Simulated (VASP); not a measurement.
FrCl, 2 atoms in the cell. The structure is cubic, space group F-43m (No. 216). Conventional cell: a = 8.491 Å, b = 8.491 Å, c = 8.491 Å, α = 90.00°, β = 90.00°, γ = 90.00°. Within 4.8 Å of Fr (site symmetry -43m) lie 4 Cl at 3.68 Å. Cl (site symmetry -43m) has 4 Fr at 3.68 Å within 4.8 Å. 

| Property | Result |
| --- | --- |
| Program | VASP 6.6.1 |
| Task | single point |
| Functional | PBE |
| Potentials or basis | VASP PAW PBE potentials, release 64 (Fr_sv, Cl) |
| Cutoff | 500 eV |
| k mesh | 4 × 4 × 4 |
| Occupations | gaussian, width 0.05 eV |
| Spin | no spin polarisation |
| Dipole correction | no |
| Further INCAR settings | ALGO = Normal; EDIFF = 1e-06; NBANDS = 15 |

Potentials or basis: VASP PAW PBE potentials, release 64 (Fr_sv, Cl).

Command:

```sh
$ cat potpaw_PBE.64/Fr_sv/POTCAR potpaw_PBE.64/Cl/POTCAR > POTCAR
$ mpirun -np 1 vasp_std > vasp.out
```

Hardware: 1 thread of Intel Xeon 8259CL, with other jobs on the host.

Task: Estimate the wall time of this run.

Result: Run time: 73 s on 1 thread of Intel Xeon 8259CL, with other jobs on the host, peak memory 0.33 GiB. Counts: scf iterations 14, k points 8.
